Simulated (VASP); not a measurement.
Write the native input for VASP 6.6.1 that does the following.

| Item | Value |
| --- | --- |
| Task | single point |
| Functional | r2SCAN |
| Potentials or basis | VASP PAW PBE potentials, release 64 (Ti_sv, Si) |
| Cutoff | 520 eV |
| k mesh | 22 × 22 × 22 |
| Occupations | gaussian, width 0.15 eV |
| Spin | no spin polarisation |
| Dipole correction | no |
| Further INCAR settings | ALGO = Normal; EDIFF = 1e-06; NBANDS = 17 |

The system is TiSi2.

```
Ti Si
1.0
    -1.39957    1.61127    3.97323
     1.39957   -1.61127    3.97323
     1.39957    1.61127   -3.97323
Ti Si
1 2
Direct
  0.00000 0.00000 0.00000
  0.32880 0.32880 0.00000
  0.67120 0.67120 0.00000
```

This cell differs from its parent crystal: strain -0.050 along x and y, -0.050 along z.

One way to write it, as run:

POSCAR

```
TiSi2
1.0
   -1.3995686109      1.6112692280      3.9732285363
    1.3995686109     -1.6112692280      3.9732285363
    1.3995686109      1.6112692280     -3.9732285363
Ti Si
1 2
Direct
    0.0000000000      0.0000000000      0.0000000000
    0.3288000629      0.3288000629      0.0000000000
    0.6711999371      0.6711999371      0.0000000000
```

INCAR.step1

```
  PREC = Accurate
  ENCUT = 520
  ISMEAR = 0
  SIGMA = 0.15
  LREAL = False
  LASPH = True
  NELM = 100
  NBANDS = 17
  GGA = PE
  ALGO = Normal
  EDIFF = 1E-4
  LWAVE = True
  LCHARG = False
```

INCAR.step2

```
  PREC = Accurate
  ENCUT = 520
  EDIFF = 1E-6
  ISMEAR = 0
  SIGMA = 0.15
  LREAL = False
  LASPH = True
  NELM = 100
  ALGO = Normal
  ISIF = 2
  LWAVE = False
  LCHARG = True
  METAGGA = R2SCAN
  LMIXTAU = True
  LELF = True
  LVHAR = True
  NBANDS = 17
  ISTART = 1
```

KPOINTS

```
Automatic mesh
0
Gamma
  22 22 22
```

Potentials or basis: VASP PAW PBE potentials, release 64 (Ti_sv, Si).

The run is started by

```console
$ cat potpaw_PBE.64/Ti_sv/POTCAR potpaw_PBE.64/Si/POTCAR > POTCAR
$ cp INCAR.step1 INCAR
$ mpirun -np 1 vasp_std > vasp.out
$ cp INCAR.step2 INCAR
$ mpirun -np 1 vasp_std > vasp.out
```

It gave:

| Item | Value |
| --- | --- |
| Pressure | 32.0 GPa |
| Largest force | 0.077 eV/Å |
| Band gap on the k mesh | zero (bands 10 and 11 overlap by 3.02 eV) |

Caveat: the cell differs from its parent crystal (strain -0.050 along x and y, -0.050 along z); the stress differs along the axes, from 28 to 34 GPa; the PAW data sets were made with another functional, which shifts forces and pressure a little.

It took 2.5 h on 1 thread of Oxide Virtual Turin-like Processor (shared host), peak memory 0.92 GiB.
